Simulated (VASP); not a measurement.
Input of a VASP 6.6.1 run:

The input INCAR:

```
PREC     = Accurate       # precision mode
ENCUT    = 520            # plane-wave cutoff, eV
EDIFF    = 1E-6           # SCF threshold, eV
ISMEAR   = 0              # smearing method
SIGMA    = 0.1            # smearing width, eV
LREAL    = F              # projectors in reciprocal space
LASPH    = T              # aspherical terms in the spheres
NELM     = 100            # most SCF steps
ALGO     = Normal         # electronic algorithm
ISIF     = 2              # what is computed and relaxed
LWAVE    = F              # write WAVECAR
LCHARG   = F              # write CHGCAR
LDIPOL   = T            
IDIPOL   = 3            
DIPOL    = 0.5 0.5 0.358
GGA      = PE             # functional
IBRION   = 2              # ionic algorithm
NSW      = 36             # ionic steps
EDIFFG   = -0.025         # ionic threshold
```

Contents of KPOINTS:

```
Automatic mesh
0
Gamma
  10 10 1
```

The input POSCAR:

```
W3O
1.0
    2.7571643597      0.0000000000      0.0000000000
   -0.9190547866      2.5994794874      0.0000000000
    0.0000000000      0.0000000000     19.8562161029
W O
3 1
Selective dynamics
Direct
    0.5000000000      0.5000000000      0.2014482507  F F F
    0.0000000000      0.0000000000      0.3111437107  F F F
    0.5000000000      0.5000000000      0.4208362792  F F F
    0.8333333333      0.8333333333      0.4973866144  F F T
```

Potentials or basis: VASP PAW PBE potentials, release 64 (W_sv, O).

The run is started by

```bash
$ cat potpaw_PBE.64/W_sv/POTCAR potpaw_PBE.64/O/POTCAR > POTCAR
$ mpirun -np 1 vasp_std > vasp.out
```

Question: Predict the band gap on the k mesh.

Answer: Zero (bands 24 and 25 overlap by 1.67 eV).

Question: What does it give for the energy gained by relaxing?

Answer: 10.5 meV/atom.

Step by step:
```csv
step,energy change (eV),largest force on free atoms (eV/Å),pressure (GPa)
1,0.0000,1.4456,-0.03
2,-0.0393,0.3931,1.64
3,-0.0420,0.0000,1.29
```

Caveat: spin-orbit coupling is left out, which moves the levels of the heavy elements.

Run time: the PBE relaxation behind this (4 atoms in its input) took 8.3 min (wall time) on one MPI rank of Intel Xeon 8259CL. The host was shared with other jobs.
